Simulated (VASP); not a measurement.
The system is TaC.

```
Ta C
1.0
     0.00000    2.23772    2.23772
     2.23772    0.00000    2.23772
     2.23772    2.23772    0.00000
Ta C
1 1
Direct
  0.00000 0.00000 0.00000
  0.50000 0.50000 0.50000
```

Base run:

```yaml
Program: VASP 6.6.1
Functional: revPBE
Potentials_or_basis: VASP PAW PBE potentials, release 64 (Ta_pv, C)
Cutoff: 600 eV
k_mesh: 10 × 10 × 10
Occupations: fermi-dirac, width 0.05 eV
Spin: no spin polarisation
```

Its results: band gap on the k mesh zero (an odd number of electrons rules out a gap without spin polarisation); pressure 3.5 GPa.

Task: The run is repeated on the same cell with these changes: functional from revPBE to LDA; potentials or basis from VASP PAW PBE potentials, release 64 (Ta_pv, C) to VASP PAW LDA potentials, release 64 (Ta_pv, C). What comes out?

Result: Band gap on the k mesh zero (an odd number of electrons rules out a gap without spin polarisation); pressure -12.3 GPa.

Caveats: spin-orbit coupling is left out, which moves the levels of the heavy elements; the cell stands under pressure (at least some runs); the PAW data sets were made with another functional, which shifts forces and pressure a little (at least some runs); the cell stands under tension (at least some runs).

Wall times with 2 atoms in the input: revPBE single point, 12 s on one MPI rank of Intel Xeon Platinum 8488C (Sapphire Rapids); LDA single point, 24 s on one MPI rank of Intel Xeon Platinum 8375C (Ice Lake). Launch command: `mpirun -np 1 vasp_std > vasp.out`. The times give a sense of scale, and aren't a controlled comparison. The hosts were shared, so the times are rough.
